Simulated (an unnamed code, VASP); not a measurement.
## One calculation of Rb4I3Cl, two programs

```
CELL_PARAMETERS angstrom
7.17678 0.00000 0.00000
0.00000 7.17678 0.00000
0.00000 0.00000 7.17678
ATOMIC_POSITIONS crystal
Rb 0.00000 0.00000 0.00000
Rb 0.50000 0.50000 0.00000
Rb 0.50000 0.00000 0.50000
Rb 0.00000 0.50000 0.50000
I 0.00000 0.50000 0.00000
I 0.00000 0.00000 0.50000
I 0.50000 0.00000 0.00000
Cl 0.50000 0.50000 0.50000
```

Alike in both runs: task single point; functional PBE; k mesh 4 × 4 × 4; occupations methfessel-paxton of order 1, width 0.034 eV; no spin polarisation.

```csv
,VASP,unnamed code
version,VASP 6.6.1,unnamed code
potentials or method,"VASP PAW PBE potentials, release 64 (Rb_sv, I, Cl)",PAW plane waves
plane-wave cutoff (eV),520,420
valence electrons in the cell,64,94
```

The unnamed code gave:

```
gap on the k mesh at the Fermi level (eV) : 4.07
pressure (GPa)                            : 0.8
```

Question: Which values does VASP return?

Answer: gap on the k mesh at the Fermi level (eV): 4.06; pressure (GPa): 0.8.

VASP's potentials hold 64 valence electrons a cell and the unnamed code's 94, so a difference there can come from the potentials and not from the codes.

Neither program's run includes spin-orbit coupling.
